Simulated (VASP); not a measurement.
Write the native input for VASP 6.6.1 that does the following.

* Task: single point
* Functional: PBE
* Potentials or basis: VASP PAW PBE potentials, release 64 (Cu)
* Cutoff: 520 eV
* k mesh: 20 × 20 × 14
* Occupations: gaussian, width 0.1 eV
* Spin: no spin polarisation
* Dipole correction: no
* Further INCAR settings: ALGO = Fast; EDIFF = 1e-06; NBANDS = 18

The structure of Cu lies in POSCAR:

```
Cu
1.0
    1.7786033772      1.7786033772      0.0000000000
   -1.8239759123      1.8239759123      0.0000000000
    0.0000000000      0.0000000000      3.6479518246
Cu
2
Direct
    0.0000000000      0.0000000000      0.0000000000
    0.5000000000      0.5000000000      0.5000000000
```

One way to write it, as run:

INCAR

```
ALGO = Fast ; EDIFF = 1E-6
ENCUT = 520 ; GGA = PE
ISIF = 2 ; ISMEAR = 0
LASPH = T ; LCHARG = F
LREAL = F ; LWAVE = F
NBANDS = 18 ; NELM = 80
PREC = Accurate ; SIGMA = 0.1
```

KPOINTS

```
k-points
0
Gamma
  20 20 14
```

Potentials or basis: VASP PAW PBE potentials, release 64 (Cu).

Command:

```bash
$ cat potpaw_PBE.64/Cu/POTCAR > POTCAR
$ mpirun -np 1 vasp_std > vasp.out
```

It gave:

| Quantity | Value |
| --- | --- |
| Pressure | 2.6 GPa |
| Band gap on the k mesh | zero (bands 11 and 12 overlap by 8.03 eV) |

It took 4.2 min on 1 thread of Intel(R) Xeon(R) Platinum 8375C CPU @ 2.90GHz (Ice Lake), on a shared host, peak memory 0.41 GiB.
